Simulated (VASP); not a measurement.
PtSe2: single point with PBE

The system is PtSe2.

```
Pt Se
1.0
     5.38494    0.00000    0.00000
     0.00000    7.56467    0.00000
     0.00000    0.00000    3.67974
Pt Se
2 4
Direct
  0.00000 0.00000 0.42064
  0.50000 0.50000 0.42064
  0.24939 0.74976 0.65767
  0.75061 0.25024 0.65767
  0.25061 0.24976 0.65767
  0.74939 0.75024 0.65767
```

The cell was generated, and may not be a known phase.

* Program: VASP 6.6.1
* Task: single point
* Functional: PBE
* Potentials or basis: VASP PAW PBE potentials, release 64 (Pt, Se)
* Cutoff: 520 eV
* k mesh: 4 × 4 × 4
* Occupations: gaussian, width 0.1 eV
* Spin: no spin polarisation

| Property | Result |
| --- | --- |
| Pressure | 0.0 GPa |
| Largest force | 0.005 eV/Å |
| Band gap on the k mesh | zero (bands 22 and 23 overlap by 0.82 eV) |

Forces on the atoms (eV/Å):
```
Pt   0.000  0.000  0.005
Pt   0.000  0.000  0.005
Se   0.002  0.000 -0.003
Se  -0.002  0.000 -0.003
Se  -0.002  0.000 -0.003
Se   0.002  0.000 -0.003
```

Levels at points of the mesh, in eV from the Fermi level:
```tsv
k point	band 18	band 19	band 20	band 21	band 22	band 23	band 24	band 25	band 26	band 27
(0.00, 0.00, 0.00)	-1.14	-0.88	-0.53	-0.51	0.55	1.93	2.07	2.52	3.96	4.53
(0.50, 0.00, 0.00)	-1.00	-0.52	-0.52	-0.34	-0.34	0.06	0.06	1.77	1.77	3.28
(0.00, 0.50, 0.00)	-1.65	-0.53	-0.53	0.15	0.15	1.76	1.76	3.27	3.27	4.48
(0.50, 0.50, 0.00)	-1.62	-0.57	-0.57	-0.48	-0.48	0.10	0.10	1.55	1.55	4.55
(0.00, 0.00, 0.50)	-1.26	-0.82	-0.78	0.24	0.35	1.04	1.13	2.46	3.20	4.18
(0.50, 0.00, 0.50)	-1.62	-0.73	-0.73	-0.69	-0.69	-0.17	-0.17	2.46	2.46	3.10
(0.00, 0.50, 0.50)	-1.62	-1.39	-1.39	-0.70	-0.70	2.03	2.03	2.80	2.80	4.76
(0.50, 0.50, 0.50)	-1.15	-0.85	-0.85	-0.29	-0.29	0.38	0.38	0.47	0.47	3.73
```

It took 57 s on 1 thread of Intel(R) Xeon(R) 6975P-C (Granite Rapids), with other jobs on the host, peak memory 0.29 GiB.

Caveat: the k points lie up to 0.43 Å⁻¹ apart, too coarse for converged energies and pressures of a metal; spin-orbit coupling is left out, which moves the levels of the heavy elements.
